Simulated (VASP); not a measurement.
# HfB2 (P6/mmm) in VASP: further runs, part 2 of 2

VASP 6.6.1. Earlier steps stand in the parts before.

## Step 3: Relaxation of cell and atoms, PBE

This run uses another cell than the first one, of 9.90 Å³/atom, 0.995 times its volume.

The input, INCAR:

```
SYSTEM = HfB2
PREC     = Accurate       ! precision mode
ENCUT    = 600            ! plane-wave cutoff, eV
EDIFF    = 1E-6           ! SCF threshold, eV
ISMEAR   = 0              ! smearing method
SIGMA    = 0.1            ! smearing width, eV
LREAL    = .False.        ! projectors in reciprocal space
LASPH    = .True.         ! aspherical terms in the spheres
NELM     = 60             ! most SCF steps
ALGO     = Normal         ! electronic algorithm
ISIF     = 3              ! what is computed and relaxed
LWAVE    = .False.        ! write WAVECAR
LCHARG   = .False.        ! write CHGCAR
GGA      = PE             ! functional
IBRION   = 2              ! ionic algorithm
NSW      = 100            ! ionic steps
EDIFFG   = -0.005         ! ionic threshold
```

The input, KPOINTS:

```
Automatic mesh
0
Gamma
  15 15 12
  0 0 0
```

The input, POSCAR:

```
HfB2
1.0
    3.1644815100      0.0000000000      0.0000000000
   -1.5822407550      2.7405213774      0.0000000000
    0.0000000000      0.0000000000      3.4263805287
Hf B
1 2
Direct
    0.0000000000      0.0000000000      0.0000000000
    0.3333333333      0.6666666667      0.5000000000
    0.6666666667      0.3333333333      0.5000000000
```

Potentials or basis: VASP PAW PBE potentials, release 64 (Hf_pv, B).

Run with:

```console
> cat potpaw_PBE.64/Hf_pv/POTCAR potpaw_PBE.64/B/POTCAR > POTCAR
> mpirun -np 1 vasp_std > vasp.out
```

OUTCAR:

```text
SYSTEM = HfB2
   PREC = Accurate
   ENCUT = 600
   EDIFF = 1E-6
   ISMEAR = 0
   LREAL = .False.
   LASPH = .True.
   NELM = 60
   ISIF = 3
   GGA = PE
   IBRION = 2
   NSW = 100
   EDIFFG = -0.005

 ion  position               nearest neighbor table
   1  0.000  0.000  0.000-   2 2.50   3 2.50   2 2.50   3 2.50   2 2.50   2 2.50   3 2.50   3 2.50
                             3 2.50   3 2.50   2 2.50   2 2.50
   2  0.333  0.667  0.500-   3 1.83   3 1.83   3 1.83   1 2.50   1 2.50   1 2.50   1 2.50   1 2.50
                             1 2.50
   3  0.667  0.333  0.500-   2 1.83   2 1.83   2 1.83   1 2.50   1 2.50   1 2.50   1 2.50   1 2.50
                             1 2.50

  LATTYP: Found a hexagonal cell.
 ALAT       =     3.1644815100
 C/A-ratio  =     1.0827620632

  Lattice vectors:

 A1 = (   3.1644815100,   0.0000000000,   0.0000000000)
 A2 = (  -1.5822407550,   2.7405213774,   0.0000000000)
 A3 = (   0.0000000000,   0.0000000000,   3.4263805287)

Analysis of symmetry for initial positions (statically):
=====================================================================
 Subroutine PRICEL returns:
 Original cell was already a primitive cell.

 Routine SETGRP: Setting up the symmetry group for a
 hexagonal supercell.

 Subroutine GETGRP returns: Found 24 space group operations
 (whereof 24 operations were pure point group operations)
 out of a pool of 24 trial point group operations.

The static configuration has the point symmetry D_6h.

Analysis of symmetry for dynamics (positions and initial velocities):
=====================================================================
 Subroutine PRICEL returns:
 Original cell was already a primitive cell.

 Routine SETGRP: Setting up the symmetry group for a
 hexagonal supercell.

 Subroutine GETGRP returns: Found 24 space group operations
 (whereof 24 operations were pure point group operations)
 out of a pool of 24 trial point group operations.

The dynamic configuration has the point symmetry D_6h.

 Subroutine INISYM returns: Found 24 space group operations
 (whereof 24 operations are pure point group operations),
 and found     1 'primitive' translations

----------------------------------------------------------------------------------------

                                     Primitive cell

  volume of cell :      29.7147

  direct lattice vectors                    reciprocal lattice vectors
     3.164481510  0.000000000  0.000000000     0.316007535  0.182447035  0.000000000
    -1.582240755  2.740521377  0.000000000     0.000000000  0.364894070  0.000000000
     0.000000000  0.000000000  3.426380529     0.000000000  0.000000000  0.291853164

  length of vectors
     3.164481510  3.164481510  3.426380529     0.364894070  0.364894070  0.291853164

  position of ions in fractional coordinates (direct lattice)
     0.000000000  0.000000000  0.000000000
     0.333333333  0.666666667  0.500000000
     0.666666667  0.333333333  0.500000000

  ion indices of the primitive-cell ions
   primitive index   ion index
                 1           1
                 2           2
                 3           3
[... 56 lines left out ...]
   total plane-waves  NPLWV =  21952
   dimension x,y,z NGX =    28 NGY =   28 NGZ =   28
   dimension x,y,z NGXF=    56 NGYF=   56 NGZF=   56
   ions per type =               1   2
   NGX,Y,Z   is equivalent  to a cutoff of  14.71, 14.71, 13.59 a.u.
   NGXF,Y,Z  is equivalent  to a cutoff of  29.42, 29.42, 27.17 a.u.
 SYSTEM =  HfB2
   PREC   = accura    normal or accurate (medium, high low for compatibility)
   ISTART =      0    job   : 0-new  1-cont  2-samecut
   ICHARG =      2    charge: 1-file 2-atom 10-const
   ISPIN  =      1    spin polarized calculation?
   LNONCOLLINEAR =      F non collinear calculations
   LSORBIT =      F    spin-orbit coupling
   LASPH  =      T    aspherical Exc in radial PAW
   ENCUT  =  600.0 eV  44.10 Ry    6.64 a.u.   6.32  6.32  6.84*2*pi/ulx,y,z
   NELM   =     60;   NELMIN=  2; NELMDL= -5     # of ELM steps
   EDIFF  = 0.1E-05   stopping-criterion for ELM
   LREAL  =      F    real-space projection
   EDIFFG = -.5E-02   stopping-criterion for IOM
   NSW    =    100    number of steps for IOM
   IBRION =      2    ionic relax: 0-MD 1-quasi-New 2-CG
   NFREE  =      1    steps in history (QN), initial steepest desc. (CG)
   ISIF   =      3    stress and relaxation
   ISYM   =      2    0-nonsym 1-usesym 2-fastsym
   POTIM  = 0.5000    time-step for ionic-motion
   TEBEG  =    0.0;   TEEND  =   0.0 temperature during run
   PSTRESS=    0.0 pullay stress
   NELECT =      16.0000    total number of electrons
   NUPDOWN=      -1.0000    fix difference up-down
   EMIN   =  10.00;   EMAX   =-10.00  energy-range for DOS
   EFERMI =   0.00;   METHOD = LEGACY
   ISMEAR =     0;   SIGMA  =   0.10  broadening in eV -4-tet -1-fermi 0-gaus
   EFERMI_NEDOS =   21; number of points for ismear=-14 and -15
   IALGO  =     38    algorithm
   IMIX   =      4    mixing-type and parameters
     AMIX     =   0.40;   BMIX     =  1.00
     AMIX_MAG =   1.60;   BMIX_MAG =  1.00
  volume/ion in A,a.u.               =       9.90        66.84
  Fermi-wavevector in a.u.,A,eV,Ry     =   1.331857  2.516845 24.134612  1.773844
  Thomas-Fermi vector in A             =   2.460836
   LORBIT       =      0    0 simple, 1 ext, 2 COOP (PROOUT), +10 PAW based schemes
   GGA     = PE    functional components
   LHFCALC =     F    Hartree Fock is set to
   AEXX    =    0.0000 exact exchange contribution
   IVDW    =     0    specifies the selected vdW correction
   LEPSILON=     F    determine dielectric tensor
   LRPA    =     F    only Hartree local field effects (RPA)
 conjugate gradient relaxation of ions
 non-spin polarized calculation
 Gauss-broadening in eV      SIGMA  =   0.10
  energy-cutoff  :      600.00
  volume of cell :       29.71
 maximum number of plane-waves:      1010
 NGX is ok and might be reduce to    28
   NGX = 13   NGY = 13   NGZ = 13

--------------------------------------- Ionic step        1  -------------------------------------------

 number of electron      16.0000000 magnetization

 Free energy of the ion-electron system (eV)
  ---------------------------------------------------
  ext. energy  EPLUGINS =         0.00000000
  ---------------------------------------------------
  free energy    TOTEN  =       -26.39062165 eV

  energy without entropy =      -26.38926618  energy(sigma->0) =      -26.38994392

------------------------ aborting loop because EDIFF is reached ----------------------------------------

  FORCE on cell =-STRESS in cart. coord.  units (eV):
  Direction    XX          YY          ZZ          XY          YZ          ZX
  --------------------------------------------------------------------------------------
  -------------------------------------------------------------------------------------
  Total       -0.4207402     -0.4207402      1.1652273      0.0000000     -0.0000000     -0.0000000
  in kB      -22.6857554    -22.6857554     62.8275152      0.0000000     -0.0000000     -0.0000000
  external PRESSURE =       5.8186681 kB  Pullay stress =       0.0000000 kB
[... 246 lines left out ...]
--------------------------------------- Ionic step        8  -------------------------------------------

 number of electron      15.9999999 magnetization

 Free energy of the ion-electron system (eV)
  ---------------------------------------------------
  ext. energy  EPLUGINS =         0.00000000
  ---------------------------------------------------
  free energy    TOTEN  =       -26.40380456 eV

  energy without entropy =      -26.40269650  energy(sigma->0) =      -26.40325053

 E-fermi :   7.6665     XC(G=0): -12.5782

 val. band max:        7.6185369062   @ k =   0.4000   0.1333   0.0000
 cond. band min:       7.6861299573   @ k =   0.0667   0.0667   0.4167
 fundamental gap:      0.0675930511
 Fermi energy:         7.6664540623

 k-point     1 :       0.0000    0.0000    0.0000
  band No.  band energies     occupation
      1     -23.0104      2.00000
      2     -22.5145      2.00000
      3     -22.5145      2.00000
      4      -6.0931      2.00000
      5       4.6401      2.00000
      6       4.7583      2.00000
      7       4.7583      2.00000
      8       4.8463      2.00000
      9      11.6465      0.00000
     10      11.6465      0.00000
     11      12.2689      0.00000
     12      12.6218      0.00000
[... 331 lines left out ...]
 k-point    24 :       0.4000    0.2000    0.0000
  band No.  band energies     occupation
      1     -23.1776      2.00000
      2     -22.8688      2.00000
      3     -22.8574      2.00000
      4      -1.4352      2.00000
      5      -1.1411      2.00000
      6       1.5691      2.00000
      7       4.0711      2.00000
      8       6.5762      2.00000
      9       7.4009      1.99983
     10      10.6017      0.00000
     11      12.2569      0.00000
     12      14.4922      0.00000

 [... further k-points ...]
[... 5 lines left out ...]
  --------------------------------------------------------------------------------------
  -------------------------------------------------------------------------------------
  Total       -0.0010676     -0.0010676     -0.0027548      0.0000000      0.0000000      0.0000000
  in kB       -0.0573420     -0.0573420     -0.1479572      0.0000000      0.0000000      0.0000000
  external PRESSURE =      -0.0875471 kB  Pullay stress =       0.0000000 kB
[... 18 lines left out ...]
  FREE ENERGIE OF THE ION-ELECTRON SYSTEM (eV)
  ---------------------------------------------------
  free  energy   TOTEN  =       -26.4038045615 eV

  energy  without entropy=      -26.4026964973  energy(sigma->0) =      -26.40325053

 reached required accuracy - stopping structural energy minimisation
```

Run time: 2.4 min. Hardware: 1 thread of Intel Xeon Platinum 8488C (Sapphire Rapids), shared host; peak memory 0.24 GiB.

What came out:

| Property | Result |
| --- | --- |
| Free energy | -26.4038 eV |
| Relaxed volume | 9.94 Å³/atom |
| Relaxed cell | a = 3.143 Å, b = 3.143 Å, c = 3.487 Å, α = 90.00°, β = 90.00°, γ = 120.00° |
| Space group after relaxing (to 0.05 Å) | P6/mmm (No. 191) |
| Energy gained by relaxing | 4.4 meV/atom |
| Ionic steps | 8 |
| Pressure after relaxing | 0.0 GPa |
| Band gap on the k mesh | zero (band 8 reaches 8.44 eV, above the bottom of band 9 at 7.40 eV) |

Step by step:
| step | energy change (eV) | largest force (eV/Å) | pressure (GPa) | volume (Å³) |
| --- | --- | --- | --- | --- |
| 1 | 0.0000 | 0.0000 | 0.58 | 29.71 |
| 2 | -0.0131 | 0.0000 | -0.27 | 29.86 |
| 3 | -0.0132 | 0.0000 | -0.24 | 29.86 |
| 4 | -0.0132 | 0.0000 | -0.26 | 29.86 |
| 5 | -0.0131 | 0.0000 | 0.30 | 29.80 |
| 6 | -0.0132 | 0.0000 | -0.01 | 29.83 |
| 7 | -0.0132 | 0.0000 | -0.02 | 29.83 |
| 8 | -0.0132 | 0.0000 | -0.01 | 29.83 |

Final structure:
```
Hf B
1.0
     3.14283    0.00000    0.00000
    -1.57141    2.72177    0.00000
     0.00000    0.00000    3.48728
Hf B
1 2
Direct
  0.00000 0.00000 0.00000
  0.33333 0.66667 0.50000
  0.66667 0.33333 0.50000
```

Levels at points of the mesh, in eV from the Fermi level:
```csv
k point,band 6,band 7,band 8,band 9,band 10,band 11
"(0.00, 0.00, 0.00)",-2.91,-2.91,-2.82,3.98,3.98,4.60
"(0.00, 0.00, 0.50)",-1.22,-1.22,0.30,0.30,0.97,0.97
```

Caveat: spin-orbit coupling is left out, which moves the levels of the heavy elements.
